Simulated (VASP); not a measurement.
A run of VASP 6.6.1 is set up as follows.

File INCAR:

```
  ALGO = Normal
  EDIFF = 1E-6
  ENCUT = 600
  GGA = PE
  GGA_COMPAT = False
  ISIF = 2
  ISMEAR = 1
  LASPH = True
  LCHARG = True
  LELF = True
  LREAL = False
  LVHAR = True
  LWAVE = False
  NBANDS = 12
  NELM = 120
  PREC = Accurate
  SIGMA = 0.02
```

File KPOINTS:

```
k-points
0
Gamma
  7 7 4
```

POSCAR

```
MgC2
1.0
    2.6400604908      0.0000000000      0.0000000000
   -1.3200302454      2.2863594526      0.0000000000
    0.0000000000      0.0000000000      4.0912006025
Mg C
1 2
Direct
    0.0000000000      0.0000000000      0.0000000000
    0.3333333333      0.6666666667      0.4388793092
    0.6666666667      0.3333333333      0.5611206908
```

Potentials or basis: VASP PAW PBE potentials, release 64 (Mg, C).

The run is started by

```console
$ cat potpaw_PBE.64/Mg/POTCAR potpaw_PBE.64/C/POTCAR > POTCAR
$ mpirun -np 1 vasp_std > vasp.out
```

**Question.** Estimate the largest force.

**Answer.** 0.091 eV/Å.

**Question.** Estimate the pressure.

**Answer.** 3.0 GPa.

Stress tensor (GPa, compression positive):
```
3.93 0.00 0.00
0.00 3.93 0.00
0.00 0.00 1.27
```

Caveat: the cell stands under pressure.

Run time: the PBE single point behind this (3 atoms in its input) took 8.6 s of wall time on one MPI rank of Intel Xeon 8481C. The host was shared, so the time is rough.
